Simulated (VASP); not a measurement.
Wanted: the native input for a VASP 6.6.1 run.

```
Task                   : single point
Functional             : PBE
Potentials or basis    : VASP PAW PBE potentials, release 64 (B, N)
Cutoff                 : 520 eV
k mesh                 : 12 × 12 × 1
Occupations            : gaussian, width 0.02 eV
Spin                   : no spin polarisation
Dipole correction      : yes
Further INCAR settings : ALGO = Normal; EDIFF = 1e-06; NBANDS = 11; NELMDL = -8
```

The structure of BN lies in POSCAR:

```
BN
1.0
    2.4690000000      0.0000000000      0.0000000000
   -1.2345000000      2.1382167219      0.0000000000
    0.0000000000      0.0000000000     28.0000000000
B N
1 1
Direct
    0.3333333333      0.6666666667      0.5101964286
    0.6666666667      0.3333333333      0.4898035714
```

These files were run (other wordings do the same):

INCAR

```
SYSTEM = BN
ALGO = Normal ; DIPOL = 0.5 0.5 0.500
EDIFF = 1E-6 ; ENCUT = 520
GGA = PE ; GGA_COMPAT = .FALSE.
IDIPOL = 3 ; ISIF = 2
ISMEAR = 0 ; LASPH = .TRUE.
LCHARG = .FALSE. ; LDIPOL = .TRUE.
LREAL = .FALSE. ; LWAVE = .FALSE.
NBANDS = 11 ; NELM = 120
NELMDL = -8 ; PREC = Accurate
SIGMA = 0.02
```

KPOINTS

```
k-points
0
G
  12 12 1
  0 0 0
```

Potentials or basis: VASP PAW PBE potentials, release 64 (B, N).

Command:

```bash
$ cat potpaw_PBE.64/B/POTCAR potpaw_PBE.64/N/POTCAR > POTCAR
$ mpirun -np 1 vasp_std > vasp.out
```

It gave:

| Quantity | Value |
| --- | --- |
| Largest force | 8.259 eV/Å |
| Band gap on the k mesh | 1.15 eV |

Wall time 100 s on 1 thread of Intel Xeon 8259CL, on a shared host, peak memory 0.24 GiB.
